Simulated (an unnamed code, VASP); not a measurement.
**One calculation of Ga3BAs4, two programs**

File INCAR:

```
ALGO = Normal ; EDIFF = 1E-7
EDIFFG = -0.01 ; ENCUT = 600
GGA = PE ; IBRION = 2
ISIF = 3 ; ISMEAR = 0
LASPH = True ; LCHARG = False
LREAL = False ; LWAVE = False
NELM = 80 ; NSW = 100
PREC = Accurate ; SIGMA = 0.02
```

KPOINTS

```
k-points
0
Gamma
  8 8 8
```

File POSCAR:

```
Ga3BAs4
1.0
    5.5063111413      0.0000000000      0.0000000000
    0.0000000000      5.5063111413      0.0000000000
    0.0000000000      0.0000000000      5.5063111413
Ga B As
3 1 4
Direct
    0.5000000000      0.0000000000      0.5000000000
    0.5000000000      0.5000000000      0.0000000000
    0.0000000000      0.5000000000      0.5000000000
    0.0000000000      0.0000000000      0.0000000000
    0.2281028626      0.7718971374      0.7718971374
    0.2281028626      0.2281028626      0.2281028626
    0.7718971374      0.7718971374      0.2281028626
    0.7718971374      0.2281028626      0.7718971374
```

Input for the unnamed code:

```yaml
crystal:
  lattice:
    - [5.5063111413, 0.0, 0.0]
    - [0.0, 5.5063111413, 0.0]
    - [0.0, 0.0, 5.5063111413]
  atoms:
    - { symbol: Ga, position: [0.5, 0.0, 0.5] }
    - { symbol: Ga, position: [0.5, 0.5, 0.0] }
    - { symbol: Ga, position: [0.0, 0.5, 0.5] }
    - { symbol: B, position: [0.0, 0.0, 0.0] }
    - { symbol: As, position: [0.2281028626, 0.7718971374, 0.7718971374] }
    - { symbol: As, position: [0.2281028626, 0.2281028626, 0.2281028626] }
    - { symbol: As, position: [0.7718971374, 0.7718971374, 0.2281028626] }
    - { symbol: As, position: [0.7718971374, 0.2281028626, 0.7718971374] }
basis:
  ecutwfc: 420
kpoints:
  mp_grid: { grid: [8, 8, 8] }
hamiltonian:
  xc: pbe
scf:
  occupations: { method: gaussian, width: 0.02 }
output:
  forces: true
  stress: true
  eigenvalues: true
relax:
  adjacent_minimum: "off"
  f_tol: 0.01
  max_steps: 80
  cell: { stress_tol: 0.05 }
```

Alike in both runs: task relaxation of cell and atoms; functional PBE; k mesh 8 × 8 × 8; occupations gaussian, width 0.02 eV; no spin polarisation.

```csv
,VASP,unnamed code
version,VASP 6.6.1,unnamed code
potentials or method,"VASP PAW PBE potentials, release 64 (Ga_d, B, As)","scalar-relativistic, plane waves, PAW"
plane-wave cutoff (eV),600,420
valence electrons in the cell,62,102
```

|  | VASP | unnamed code | unnamed code less VASP |
| --- | --- | --- | --- |
| gap on the k mesh at the Fermi level, each at its own relaxed structure (eV) | 0.53 | 0.54 | +0.007 |
| relaxed volume (Å³/atom) | 20.99 | 20.93 | -0.064 |
| relaxed length of the cell vector where the two differ most in proportion (Å) | 5.517 | 5.512 | -0.0056 |

VASP's potentials hold 62 valence electrons a cell and the unnamed code's 102, so a difference there can come from the potentials and not from the codes.

Cost of the runs:

|  | unnamed code | VASP |
| --- | --- | --- |
| wall time | 56 s | not given |
| run on | 1 thread | 1 core |
| processor | Intel Xeon 6975P-C (Granite Rapids) | Intel Xeon 6975P-C (Granite Rapids) |
| launch command | `dft run input.yaml --threads 1 --pin off --max-ram 2560MiB --backend cpu --events-out ev --progress --plain --runs-dir out` | `mpirun -np 1 vasp_std > vasp.out` |

Each run was timed once on a host shared with other jobs, which can slow it. The unnamed code's time covers its whole relaxation, of 3 steps. The unnamed code was a development build. These times show the scale of the cost.
